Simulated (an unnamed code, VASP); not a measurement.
This is a calculation of WAu for VASP 6.6.1.

The input INCAR:

```
PREC     = Accurate       # precision mode
ENCUT    = 600            # plane-wave cutoff, eV
EDIFF    = 1E-6           # SCF threshold, eV
ISMEAR   = -1             # smearing method
SIGMA    = 0.05           # smearing width, eV
LREAL    = False          # projectors in reciprocal space
LASPH    = True           # aspherical terms in the spheres
NELM     = 80             # most SCF steps
ALGO     = Normal         # electronic algorithm
ISIF     = 3              # what is computed and relaxed
LWAVE    = False          # write WAVECAR
LCHARG   = False          # write CHGCAR
GGA      = B5             # functional
ALDAX    = 1.0          
AGGAX    = 1.0          
AGGAC    = 1.0          
ALDAC    = 0.0          
IVDW     = 12             # dispersion correction
VDW_S6   = 1.0          
VDW_S8   = 2.6996       
VDW_A1   = 0.4298       
VDW_A2   = 4.2359       
IBRION   = 2              # ionic algorithm
NSW      = 60             # ionic steps
EDIFFG   = -0.01          # ionic threshold
```

The input KPOINTS:

```
Automatic mesh
0
Gamma
  8 8 8
```

Contents of POSCAR:

```
WAu
1.0
    0.0000000000      2.7479792600      2.7479792600
    2.7479792600      0.0000000000      2.7479792600
    2.7479792600      2.7479792600      0.0000000000
W Au
1 1
Direct
    0.0000000000      0.0000000000      0.0000000000
    0.7500000000      0.7500000000      0.7500000000
```

Potentials or basis: VASP PAW PBE potentials, release 64 (W_sv, Au).

Command:

```sh
$ cat potpaw_PBE.64/W_sv/POTCAR potpaw_PBE.64/Au/POTCAR > POTCAR
$ mpirun -np 1 vasp_std > vasp.out
```

Q: Set up the same calculation for the unnamed code. Potentials there: unnamed-code PAW.

A: As run (the cutoff follows the program's own potentials):

File input.yaml:

```yaml
crystal:
  lattice:
    - [0.0, 2.74797926, 2.74797926]
    - [2.74797926, 0.0, 2.74797926]
    - [2.74797926, 2.74797926, 0.0]
  atoms:
    - { symbol: W, position: [0.0, 0.0, 0.0] }
    - { symbol: Au, position: [0.75, 0.75, 0.75] }
hamiltonian:
  xc: blyp
  pseudopotentials: { kind: paw }
  dispersion: d3bj
kpoints:
  mp_grid: { grid: [8, 8, 8] }
scf:
  occupations: { method: fermi_dirac, width: 0.05 }
output:
  forces: true
  stress: true
  eigenvalues: true
relax:
  f_tol: 0.01
  max_steps: 40
  cell: { stress_tol: 0.05 }
```

Potentials or basis: unnamed-code PAW.

The run is started by

```console
$ dft run input.yaml --threads 2 --pin off --max-ram 5632MiB --backend cpu --events-out ev --progress --plain --runs-dir out
```

Both were run:

|  | VASP | unnamed code | unnamed code less VASP |
| --- | --- | --- | --- |
| gap on the k mesh at the Fermi level, each at its own relaxed structure (eV) | none | none | - |
| relaxed volume (Å³/atom) | 24.22 | 24.06 | -0.166 |
| relaxed cell length with the largest relative difference (Å) | 4.092 | 4.082 | -0.0094 |

VASP's potentials were made for PBE, not for BLYP. A gap of «none» marks a metal or a gap that the smearing closes. VASP's potentials hold 25 valence electrons a cell and the unnamed code's 33, so a difference there can come from the potentials and not from the codes.

Spin-orbit coupling is off throughout. Noted on VASP's run: the volume moved by over 15 %. Noted on the unnamed code's run: the volume moved by over 15 %; the plane-wave basis is chosen anew once the cell has moved, so the energies of steps on either side of that aren't comparable.

Cost of the runs:

|  | VASP | unnamed code |
| --- | --- | --- |
| wall time | not given | 8 s |
| run on | 1 core | 2 threads |
| processor | AMD EPYC 9R45 (Zen 5) | Arm Neoverse V1 |
| launch command | `mpirun -np 1 vasp_std > vasp.out` | `dft run input.yaml --threads 2 --pin off --max-ram 5632MiB --backend cpu --events-out ev --progress --plain --runs-dir out` |

Each run was timed once on a host shared with other jobs, which can slow it. The unnamed code's time covers its whole relaxation, of 5 steps. The unnamed code was a development build.
